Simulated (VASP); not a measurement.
# Ag: single point with LDA

Ag:

```xyz
1
Lattice="-1.6230 1.6230 1.6230 1.6230 -1.6230 1.6230 1.6230 1.6230 -1.6230" Properties=species:S:1:pos:R:3 pbc="T T T"
Ag    0.0000    0.0000    0.0000
```

This isn't the form of Ag at room conditions, which is fcc.

```yaml
Program: VASP 6.6.1
Task: single point
Functional: LDA
Potentials_or_basis: VASP PAW LDA potentials, release 64 (Ag)
Cutoff: 500 eV
k_mesh: 8 × 8 × 8
Occupations: gaussian, width 0.1 eV
Spin: no spin polarisation
Dipole_correction: no
Further_INCAR_settings: ALGO = Normal; EDIFF = 1e-06; NBANDS = 12
```

| Property | Result |
| --- | --- |
| Pressure | -6.6 GPa |
| Band gap on the k mesh | zero (an odd number of electrons rules out a gap without spin polarisation) |

Levels at points of the mesh, in eV from the Fermi level:
```csv
k point,band 4,band 5,band 6,band 7,band 8,band 9
"(0.00, 0.00, 0.00)",-5.04,-3.68,-3.68,17.82,17.82,17.82
"(0.50, 0.00, 0.00)",-3.56,-2.66,-0.25,3.97,13.17,14.18
"(0.50, 0.50, 0.50)",-2.91,-2.91,6.67,6.67,6.67,12.54
```

It took 6.3 s on 1 thread of Intel Xeon 8259CL (shared host), peak memory 0.13 GiB.

Caveat: the cell stands under tension.
